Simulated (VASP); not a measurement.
Set up this calculation in VASP 6.6.1, as the native input.

```
Task                   : single point
Functional             : PBEsol
Potentials or basis    : VASP PAW PBE potentials, release 64 (Si, P, C, B)
Cutoff                 : 520 eV
k mesh                 : 6 × 4 × 3
Occupations            : fermi-dirac, width 0.05 eV
Spin                   : no spin polarisation
Dipole correction      : no
Further INCAR settings : ALGO = Normal; EDIFF = 1e-06; NBANDS = 26
```

The structure of Si3BPC3 lies in POSCAR:

```
Si3BPC3
1.0
    2.2600950000     -2.2600950000      0.0000000000
    0.0000000000      0.0000000000      4.5201890000
   -4.3827517445     -4.3827517445      0.0000000000
Si P C B
3 1 3 1
Direct
    0.0000000000      0.9738120000      0.0096450000
    0.0000000000      0.9738110000      0.4779080000
    0.5000000000      0.4826620000      0.2437760000
    0.0000000000      0.2982270000      0.7437760000
    0.0000000000      0.2383550000      0.2437770000
    0.5000000000      0.7381340000      0.4995040000
    0.5000000000      0.7381340000      0.9880490000
    0.5000000000      0.5568650000      0.7437760000
```

The input as run:

INCAR

```
PREC = Accurate ; ENCUT = 520
EDIFF = 1E-6 ; ISMEAR = -1
SIGMA = 0.05 ; LREAL = False
LASPH = True ; NELM = 120
ALGO = Normal ; ISIF = 2
LWAVE = False ; LCHARG = True
GGA = PS ; LELF = True
LVHAR = True ; NBANDS = 26
GGA_COMPAT = False
```

KPOINTS

```
regular mesh
0
Gamma
  6 4 3
```

Potentials or basis: VASP PAW PBE potentials, release 64 (Si, P, C, B).

Command:

```bash
$ cat potpaw_PBE.64/Si/POTCAR potpaw_PBE.64/P/POTCAR potpaw_PBE.64/C/POTCAR potpaw_PBE.64/B/POTCAR > POTCAR
$ mpirun -np 1 vasp_std > vasp.out
```

Results of the run:

```
Pressure               : -6.3 GPa
Largest force          : 0.012 eV/Å
Band gap on the k mesh : 0.37 eV (least direct gap 0.80 eV)
```

Caveat: the cell stands under tension; semilocal functionals underestimate gaps, and a narrow one can read as zero; the PAW data sets were made with another functional, which shifts forces and pressure a little.

Run time: 93 s on 1 thread of Intel(R) Xeon(R) Processor (Emerald Rapids) (shared host), peak memory 0.21 GiB.
